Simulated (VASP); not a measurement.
A run of VASP 6.6.1 is set up as follows.

INCAR

```
  ALGO = Normal
  DIPOL = 0.5 0.5 0.641
  EDIFF = 1E-6
  ENCUT = 400
  GGA = PS
  GGA_COMPAT = F
  IDIPOL = 3
  ISIF = 2
  ISMEAR = 0
  IVDW = 12
  LASPH = T
  LCHARG = F
  LDIPOL = T
  LREAL = F
  LWAVE = F
  NBANDS = 20
  NELM = 120
  NELMDL = -8
  PREC = Accurate
  SIGMA = 0.04
```

KPOINTS

```
k-points
0
Gamma
  12 12 1
```

File POSCAR:

```
MoS2
1.0
    3.1168843276      0.0000000000      0.0000000000
   -1.5584421638      2.6993010084      0.0000000000
    0.0000000000      0.0000000000     25.0810450520
S Mo
2 1
Direct
    0.6666666667      0.3333333333      0.5778294356
    0.6666666667      0.3333333333      0.7033676913
    0.3333333333      0.6666666667      0.6410009180
```

Potentials or basis: VASP PAW PBE potentials, release 64 (S, Mo_sv).

Launch:

```bash
$ cat potpaw_PBE.64/S/POTCAR potpaw_PBE.64/Mo_sv/POTCAR > POTCAR
$ mpirun -np 1 vasp_std > vasp.out
```

Task: What does it give for the dispersion energy per atom?

Result: -0.250 eV.

Task: What does it give for the band gap on the k mesh?

Result: 1.88 eV (least direct gap 1.92 eV).

Task: Estimate the largest force.

Result: 0.354 eV/Å.

Forces on the atoms (eV/Å):
```
S    0.000  0.000  0.354
S    0.000  0.000 -0.037
Mo   0.000  0.000 -0.317
```

Caveat: the PAW data sets were made with another functional, which shifts forces and pressure a little.

Cost: the PBEsol+D3(BJ) single point behind this (3 atoms in its input) took 85 s on one MPI rank of Intel Xeon 8481C. The host was shared, so the time is rough.
